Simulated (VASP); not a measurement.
# SiC (Moissanite) (P6_3mc) in VASP: settings compared

Aim: see how the results for SiC (Moissanite) move with the level of theory and the settings. Levels: PBE, LDA. Tasks: elastic constants, vibrations by perturbation theory.

Program: VASP 6.6.1. These are calculated values, not measurements. Logs are shortened: lines on timing, memory, paths and dates and some standing lists are left out, and cuts for length are marked.

### 1 The cell of the first run

It takes space group P6_3mc (No. 186, hexagonal). Conventional cell: a = 3.076 Å, b = 3.076 Å, c = 5.048 Å, α = 90.00°, β = 90.00°, γ = 120.00°. Within 2.5 Å of Si (site symmetry 3m) lie 4 C at 1.87 to 1.94 Å. Within 2.5 Å of C (site symmetry 3m) lie 4 Si at 1.87 to 1.94 Å.

### 2 Elastic constants, PBE

INCAR reads:

```
PREC     = Accurate       # precision mode
ENCUT    = 600            # plane-wave cutoff, eV
EDIFF    = 1E-8           # SCF threshold, eV
ISMEAR   = 0              # smearing method
SIGMA    = 0.01           # smearing width, eV
LREAL    = F              # projectors in reciprocal space
LASPH    = T              # aspherical terms in the spheres
NELM     = 80             # most SCF steps
ALGO     = Normal         # electronic algorithm
ISIF     = 3              # what is computed and relaxed
LWAVE    = F              # write WAVECAR
LCHARG   = F              # write CHGCAR
GGA      = PE             # functional
NBANDS   = 16             # bands
IBRION   = 6              # ionic algorithm
NFREE    = 2            
POTIM    = 0.015          # step
NSW      = 1              # ionic steps
```

KPOINTS reads:

```
regular mesh
0
Gamma
  8 8 5
```

POSCAR reads:

```
SiC
1.0
    3.0760000000      0.0000000000      0.0000000000
   -1.5380000000      2.6638941420      0.0000000000
    0.0000000000      0.0000000000      5.0480000000
Si C
2 2
Direct
    0.6666666667      0.3333333333      0.5000000000
    0.3333333333      0.6666666667      0.0000000000
    0.6666666667      0.3333333333      0.8850000000
    0.3333333333      0.6666666667      0.3850000000
```

Potentials or basis: VASP PAW PBE potentials, release 64 (Si, C).

Started as:

```bash
$ cat potpaw_PBE.64/Si/POTCAR potpaw_PBE.64/C/POTCAR > POTCAR
$ mpirun -np 1 vasp_std > vasp.out
```

OUTCAR:

```text
PREC = Accurate
   ENCUT = 600
   EDIFF = 1E-8
   ISMEAR = 0
   LREAL = F
   LASPH = T
   NELM = 80
   ISIF = 3
   GGA = PE
   IBRION = 6
   NFREE = 2
   POTIM = 0.015
   NSW = 1

 ion  position               nearest neighbor table
   1  0.667  0.333  0.500-   4 1.87   4 1.87   4 1.87   3 1.94   2 3.09   2 3.09   2 3.09   2 3.09
                             2 3.09   2 3.09
   2  0.333  0.667  0.000-   3 1.87   3 1.87   3 1.87   4 1.94   1 3.09   1 3.09   1 3.09   1 3.09
                             1 3.09   1 3.09
   3  0.667  0.333  0.885-   2 1.87   2 1.87   2 1.87   1 1.94
   4  0.333  0.667  0.385-   1 1.87   1 1.87   1 1.87   2 1.94

  LATTYP: Found a hexagonal cell.
 ALAT       =     3.0760000000
 C/A-ratio  =     1.6410923277

  Lattice vectors:

 A1 = (   3.0760000000,   0.0000000000,   0.0000000000)
 A2 = (  -1.5380000000,   2.6638941420,   0.0000000000)
 A3 = (   0.0000000000,   0.0000000000,   5.0480000000)

Analysis of symmetry for initial positions (statically):
=====================================================================
 Subroutine PRICEL returns:
 Original cell was already a primitive cell.

 Routine SETGRP: Setting up the symmetry group for a
 hexagonal supercell.

 Subroutine GETGRP returns: Found 12 space group operations
 (whereof  6 operations were pure point group operations)
 out of a pool of 24 trial point group operations.

The static configuration has the point symmetry C_3v.
 The point group associated with its full space group is C_6v.

Analysis of symmetry for dynamics (positions and initial velocities):
=====================================================================
 Subroutine PRICEL returns:
 Original cell was already a primitive cell.

 Routine SETGRP: Setting up the symmetry group for a
 hexagonal supercell.

 Subroutine GETGRP returns: Found 12 space group operations
 (whereof  6 operations were pure point group operations)
 out of a pool of 24 trial point group operations.

The dynamic configuration has the point symmetry C_3v.
 The point group associated with its full space group is C_6v.

 Subroutine INISYM returns: Found 12 space group operations
 (whereof  6 operations are pure point group operations),
 and found     1 'primitive' translations

----------------------------------------------------------------------------------------

                                     Primitive cell

  volume of cell :      41.3640

  direct lattice vectors                    reciprocal lattice vectors
     3.076000000  0.000000000  0.000000000     0.325097529  0.187695146  0.000000000
    -1.538000000  2.663894142  0.000000000     0.000000000  0.375390292  0.000000000
     0.000000000  0.000000000  5.048000000     0.000000000  0.000000000  0.198098257

  length of vectors
     3.076000000  3.076000000  5.048000000     0.375390292  0.375390292  0.198098257

  position of ions in fractional coordinates (direct lattice)
     0.666666667  0.333333333  0.500000000
     0.333333333  0.666666667  0.000000000
     0.666666667  0.333333333  0.885000000
     0.333333333  0.666666667  0.385000000

  ion indices of the primitive-cell ions
   primitive index   ion index
                 1           1
                 2           2
                 3           3
                 4           4

----------------------------------------------------------------------------------------

 KPOINTS: regular mesh

Automatic generation of k-mesh.
 Grid dimensions read from file:
 generate k-points for:    8    8    5

 Generating k-lattice:

  Cartesian coordinates                     Fractional coordinates (reciprocal lattice)
     0.040637191  0.023461893  0.000000000     0.125000000  0.000000000  0.000000000
     0.000000000  0.046923787  0.000000000     0.000000000  0.125000000  0.000000000
     0.000000000  0.000000000  0.039619651     0.000000000  0.000000000  0.200000000

  Length of vectors
[... 77 lines left out ...]
  Fermi-wavevector in a.u.,A,eV,Ry     =   1.192817  2.254098 19.358549  1.422813
  Thomas-Fermi vector in A             =   2.328847
   LORBIT       =      0    0 simple, 1 ext, 2 COOP (PROOUT), +10 PAW based schemes
   GGA     = PE    functional components
   LHFCALC =     F    Hartree Fock is set to
   AEXX    =    0.0000 exact exchange contribution
   IVDW    =     0    specifies the selected vdW correction
   LEPSILON=     F    determine dielectric tensor
   LRPA    =     F    only Hartree local field effects (RPA)
 finite differences with symmetry
 non-spin polarized calculation
 Gauss-broadening in eV      SIGMA  =   0.01
  energy-cutoff  :      600.00
  volume of cell :       41.36
 maximum number of plane-waves:      1393
 NGX is ok and might be reduce to    28
   NGX = 13   NGY = 13   NGZ = 21

--------------------------------------- Ionic step        1  -------------------------------------------

 number of electron      16.0000001 magnetization

 Free energy of the ion-electron system (eV)
  ---------------------------------------------------
  ext. energy  EPLUGINS =         0.00000000
  ---------------------------------------------------
  free energy    TOTEN  =       -30.06895745 eV

  energy without entropy =      -30.06895745  energy(sigma->0) =      -30.06895745

------------------------ aborting loop because EDIFF is reached ----------------------------------------

  FORCE on cell =-STRESS in cart. coord.  units (eV):
  Direction    XX          YY          ZZ          XY          YZ          ZX
  --------------------------------------------------------------------------------------
  -------------------------------------------------------------------------------------
  Total        1.3212147      1.3212147      0.0679407      0.0000000      0.0000000      0.0000000
  in kB       51.1754093     51.1754093      2.6315874      0.0000000      0.0000000      0.0000000
  external PRESSURE =      34.9941353 kB  Pullay stress =       0.0000000 kB
[... 95 lines left out ...]
  FREE ENERGIE OF THE ION-ELECTRON SYSTEM (eV)
  ---------------------------------------------------
  free  energy   TOTEN  =       -30.0316503229 eV

  energy  without entropy=      -30.0316503229  energy(sigma->0) =      -30.03165032

[... ionic steps 4 to 18 ...]

--------------------------------------- Ionic step       19  -------------------------------------------

 number of electron      16.0000000 magnetization

------------------------ aborting loop because EDIFF is reached ----------------------------------------
[... 71 lines left out ...]
--------------------------------------- Ionic step       21  -------------------------------------------

 number of electron      16.0000000 magnetization

 Free energy of the ion-electron system (eV)
  ---------------------------------------------------
  ext. energy  EPLUGINS =         0.00000000
  ---------------------------------------------------
  free energy    TOTEN  =       -30.07785073 eV

  energy without entropy =      -30.07785073  energy(sigma->0) =      -30.07785073

 E-fermi :   8.4771     XC(G=0): -11.3485

 val. band max:        8.3678966374   @ k =   0.0000   0.0000   0.0000
 cond. band min:      10.9559226425   @ k =   0.3750   0.2500   0.0000
 fundamental gap:      2.5880260051
 Fermi energy:         8.4771494523

 k-point     1 :       0.0000    0.0000    0.0000
  band No.  band energies     occupation
      1      -7.3142      2.00000
      2      -3.8015      2.00000
      3      -0.3079      2.00000
      4       6.8674      2.00000
      5       6.8674      2.00000
      6       8.1548      2.00000
[... 433 lines left out ...]
      3       0.8404      2.00000
      4       1.5910      2.00000
      5       4.8988      2.00000
      6       5.6469      2.00000
[... 8 lines left out ...]
     15      19.5365      0.00000
     16      20.1540      0.00000

 [... further k-points ...]
[... 5 lines left out ...]
  --------------------------------------------------------------------------------------
  -------------------------------------------------------------------------------------
  Total        1.2426365      1.2426365      0.1760292     -0.0000000      0.0000000      0.0000000
  in kB       48.1317953     48.1317953      6.8182476     -0.0000000      0.0000000      0.0000000
  external PRESSURE =      34.3606127 kB  Pullay stress =       0.0000000 kB
[... 19 lines left out ...]
  FREE ENERGIE OF THE ION-ELECTRON SYSTEM (eV)
  ---------------------------------------------------
  free  energy   TOTEN  =       -30.0778507253 eV

  energy  without entropy=      -30.0778507253  energy(sigma->0) =      -30.07785073

 INTERNAL STRAIN TENSORS FROM STRAINED CELLS
 ============================================

 INTERNAL STRAIN TENSOR FOR ION    1 for displacements in x,y,z  (eV/Angst):
          X           Y           Z          XY          YZ          ZX
  --------------------------------------------------------------------------------
  x    -0.00000     0.00000     0.00000     9.25670    -0.00000    -5.68079
  y     9.28693    -9.31888     0.00000     0.00004    -6.42853     0.00001
  z    -5.30717    -5.31467     5.97424    -0.00004     0.00211    -0.00002

 INTERNAL STRAIN TENSORS FROM DISPLACED ATOMS
 ============================================

 INTERNAL STRAIN TENSOR FOR ION    1 for displacements in x,y,z  (eV/Angst):
          X           Y           Z          XY          YZ          ZX
  --------------------------------------------------------------------------------
  x    -0.00000    -0.00000     0.00000     9.27187     0.00000    -5.68667
  y     9.27187    -9.27187     0.00000     0.00000    -5.68667     0.00000
  z    -5.29108    -5.29108     6.67303     0.00000     0.00000     0.00000

 INTERNAL STRAIN TENSOR FOR ION    4 for displacements in x,y,z  (eV/Angst):
          X           Y           Z          XY          YZ          ZX
  --------------------------------------------------------------------------------
  x     0.00000     0.00000    -0.00000   -11.09465     0.00000     5.68748
  y   -11.09465    11.09465     0.00000     0.00000     5.68748     0.00000
  z     5.29192     5.29192    -6.67879    -0.00000    -0.00000     0.00000

 Eigenvectors and eigenvalues of the dynamical matrix
 ----------------------------------------------------

   1 f  =   24.818511 THz   155.939301 2PiTHz  827.856404 cm-1   102.641066 meV
             X         Y         Z           dx          dy          dz
      1.538000  0.887965  2.524000    -0.387011    0.000004   -0.000000
     -0.000000  1.775929  0.000000    -0.387011    0.000004   -0.000000
      1.538000  0.887965  4.467480     0.591796   -0.000005    0.000000
     -0.000000  1.775929  1.943480     0.591796   -0.000005   -0.000000
[... 71 lines left out ...]
  12 f/i=    0.000368 THz     0.002311 2PiTHz    0.012269 cm-1     0.001521 meV
             X         Y         Z           dx          dy          dz
      1.538000  0.887965  2.524000    -0.000000    0.000000   -0.591789
     -0.000000  1.775929  0.000000    -0.000000    0.000000   -0.591789
      1.538000  0.887965  4.467480    -0.000000    0.000000   -0.387022
     -0.000000  1.775929  1.943480    -0.000000    0.000000   -0.387022

--------------------------------------------------------------------------------------------------------

 ELASTIC MODULI CONTR FROM IONIC RELAXATION (kBar)
 Direction    XX          YY          ZZ          XY          YZ          ZX
 --------------------------------------------------------------------------------
 XX        -597.7041    298.4346    188.7836     -0.0000      0.0000     -0.0000
 YY         298.4346   -597.7041    188.7836     -0.0000     -0.0000      0.0000
 ZZ         188.7836    188.7836   -238.1748      0.0000      0.0000     -0.0000
 XY          -0.0000     -0.0000      0.0000   -448.0694     -0.0000      0.0000
 YZ           0.0000     -0.0000      0.0000     -0.0000   -118.1663     -0.0000
 ZX          -0.0000      0.0000     -0.0000      0.0000     -0.0000   -118.1663
 --------------------------------------------------------------------------------

 TOTAL ELASTIC MODULI (kBar)
 Direction    XX          YY          ZZ          XY          YZ          ZX
 --------------------------------------------------------------------------------
 XX        5188.0280   1179.2370    567.5812     -0.0000      0.0000     -0.0000
 YY        1179.2370   5188.0280    567.5812     -0.0000     -0.0000      0.0000
 ZZ         567.5812    567.5812   4956.1442      0.0000      0.0000     -0.0000
 XY          -0.0000     -0.0000      0.0000   2004.3955     -0.0000      0.0000
 YZ           0.0000     -0.0000      0.0000     -0.0000   1561.8063     -0.0000
 ZX          -0.0000      0.0000     -0.0000      0.0000     -0.0000   1561.8063
 --------------------------------------------------------------------------------
```

Wall time 6.7 min (1 thread of Intel Xeon 6975P-C (Granite Rapids), shared host); peak memory 0.34 GiB.

What came out:

```yaml
Voigt_bulk_modulus: 225 GPa
Highest_phonon_frequency_at_Γ_LO-TO_splitting_left_out: 828 cm⁻¹
```

Phonon frequencies in cm⁻¹ (negative: imaginary):
```csv
q point,frequencies
"(0.000, 0.000, 0.000)",0 0 0 261 261 556 684 787 796 796 828 828
```

Elastic tensor in Voigt notation (GPa, in the Cartesian axes of the cell as first typed):
```
524 123  59   0   0   0
123 524  59   0   0   0
 59  59 496   0   0   0
  0   0   0 156   0   0
  0   0   0   0 156   0
  0   0   0   0   0 200
```

Clamped-ion elastic tensor (GPa):
```
584  93  41   0   0   0
 93 584  41   0   0   0
 41  41 520   0   0   0
  0   0   0 168   0   0
  0   0   0   0 168   0
  0   0   0   0   0 245
```

Note on the elastic constants: the pressures along x, y and z are 5.1, 5.1 and 0.26 GPa, from OUTCAR's first "in kB" line. By the convention of its IBRION = 6 tables, VASP leaves the pressure out of the nine constants of the upper-left block (C11, C12, …, C33). The slopes of stress against strain, which give the moduli and decide stability, include it. So each of those nine had the mean of the pressures along its two axes added, and the others, such as C44, are unchanged. For a stress that isn't hydrostatic this is approximate, and the constants may still be off by about 4.9 GPa. That makes C11 524 GPa in place of 519, and the Voigt bulk modulus 225 GPa in place of 222. The table in the OUTCAR excerpt is as VASP printed it.

Caveat: the cell is under stress, which shifts elastic constants.

### 3 Elastic constants, LDA

INCAR reads:

```
SYSTEM = SiC
ALGO     = Normal         ! electronic algorithm
EDIFF    = 1E-8           ! SCF threshold, eV
ENCUT    = 600            ! plane-wave cutoff, eV
IBRION   = 6              ! ionic algorithm
ISIF     = 3              ! what is computed and relaxed
ISMEAR   = 0              ! smearing method
LASPH    = .TRUE.         ! aspherical terms in the spheres
LCHARG   = .FALSE.        ! write CHGCAR
LREAL    = .FALSE.        ! projectors in reciprocal space
LWAVE    = .FALSE.        ! write WAVECAR
NELM     = 60             ! most SCF steps
NFREE    = 2            
NSW      = 1              ! ionic steps
POTIM    = 0.015          ! step
PREC     = Accurate       ! precision mode
SIGMA    = 0.01           ! smearing width, eV
```

KPOINTS reads:

```
k-points
0
G
  8 8 5
  0 0 0
```

POSCAR is that of step 2.

Potentials or basis: VASP PAW LDA potentials, release 64 (Si, C).

Started as:

```bash
$ cat potpaw_LDA.64/Si/POTCAR potpaw_LDA.64/C/POTCAR > POTCAR
$ mpirun -np 1 vasp_std > vasp.out
```

Wall time 7.9 min (1 thread of AMD EPYC 9R45 (Zen 5), shared host); peak memory 0.26 GiB.

Results (log left out):

| Item | Value |
| --- | --- |
| Voigt bulk modulus | 213 GPa |
| Highest phonon frequency at Γ, LO-TO splitting left out | 819 cm⁻¹ |

Phonon frequencies in cm⁻¹ (negative: imaginary):
```
              q point                                frequencies
(0.000, 0.000, 0.000)  0 0 0 262 262 551 678 783 786 786 819 819
```

Elastic tensor in Voigt notation (GPa, in the Cartesian axes of the cell as first typed):
```
512 110  49   0   0   0
110 512  49   0   0   0
 49  49 483   0   0   0
  0   0   0 157   0   0
  0   0   0   0 157   0
  0   0   0   0   0 201
```

Clamped-ion elastic tensor (GPa):
```
566  82  33   0   0   0
 82 566  33   0   0   0
 33  33 503   0   0   0
  0   0   0 167   0   0
  0   0   0   0 167   0
  0   0   0   0   0 242
```

Note on the elastic constants: here the pressures along x, y and z are −2.3, −2.3 and −6.6 GPa, so each of the nine constants of the upper-left block (C11, C12, …, C33) had the mean of the pressures along its two axes added. For a stress that isn't hydrostatic this is approximate, and the constants may still be off by about 4.3 GPa. That makes C11 512 GPa in place of 514, and the Voigt bulk modulus 213 GPa in place of 217.

Caveat: the cell is under stress, which shifts elastic constants.

(Part 1 of 2 ends here.)
